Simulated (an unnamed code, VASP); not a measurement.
## C in VASP and in the unnamed code

File POSCAR:

```
C
1.0
    0.0000000000      2.1270000000      3.3480000000
    1.2280000000      0.0000000000      3.3480000000
    1.2280000000      2.1270000000      0.0000000000
C
2
Direct
    0.2031764915      0.7968235085      0.0304305352
    0.8333300000      0.1666700000      0.8333300000
```

The input INCAR.step1:

```
SYSTEM = C
ALGO = Normal
EDIFF = 1E-4
ENCUT = 520
GGA = PE
ISMEAR = 0
LASPH = .True.
LCHARG = .False.
LREAL = .False.
LWAVE = .True.
NBANDS = 11
NELM = 60
PREC = Accurate
SIGMA = 0.05
```

File INCAR.step2:

```
SYSTEM = C
ALGO = Normal
EDIFF = 1E-6
ENCUT = 520
ISIF = 2
ISMEAR = 0
ISTART = 1
LASPH = .True.
LCHARG = .False.
LMIXTAU = .True.
LREAL = .False.
LWAVE = .False.
METAGGA = R2SCAN
NBANDS = 11
NELM = 60
PREC = Accurate
SIGMA = 0.05
```

File KPOINTS:

```
k-points
0
Gamma
  14 14 14
  0 0 0
```

Input for the unnamed code:

```yaml
crystal:
  lattice:
    - [0.0, 2.127, 3.348]
    - [1.228, 0.0, 3.348]
    - [1.228, 2.127, 0.0]
  atoms:
    - { symbol: C, position: [0.2031764915, 0.7968235085, 0.0304305352] }
    - { symbol: C, position: [0.83333, 0.16667, 0.83333] }
basis:
  ecutwfc: 500
kpoints:
  mp_grid: { grid: [14, 14, 14] }
hamiltonian:
  xc: r2scan
scf:
  occupations: { method: gaussian, width: 0.05 }
output:
  forces: true
  stress: true
  eigenvalues: true
```

Alike in both runs: task single point; functional r2SCAN; k mesh 14 × 14 × 14; occupations gaussian, width 0.05 eV; no spin polarisation.

|  | VASP | unnamed code |
| --- | --- | --- |
| version | VASP 6.6.1 | unnamed code |
| potentials or method | VASP PAW PBE potentials, release 64 (C) | scalar-relativistic, plane waves, PAW |
| plane-wave cutoff (eV) | 520 | 500 |
| valence electrons in the cell | 8 | 8 |

|  | VASP | unnamed code | unnamed code less VASP |
| --- | --- | --- | --- |
| gap on the k mesh at the Fermi level (eV) | none | none | - |
| rms of the force components (eV/Å) | 6.558 | 6.516 | -0.0415 |

VASP's potentials were made for PBE, not for r2SCAN. Atom by atom the forces differ by 0.064 eV/Å (rms over components). A gap of «none» marks a metal or a gap that the smearing closes.

How long it took:

|  | VASP | unnamed code |
| --- | --- | --- |
| wall time | not given | 45 s |
| run on | 1 core | 1 thread |
| processor | Intel Xeon Platinum 8559C (Emerald Rapids) | Intel Xeon at 2.5 GHz (Skylake/Cascade Lake) |
| launch command | `mpirun -np 1 vasp_std > vasp.out` | `dft run input.yaml --threads 1 --pin off --max-ram 2560MiB --backend cpu --events-out ev --progress --plain --runs-dir out` |

Each run was timed once on a shared host, so it is rough. A run may also have computed things that aren't shown. The unnamed code was a development build.
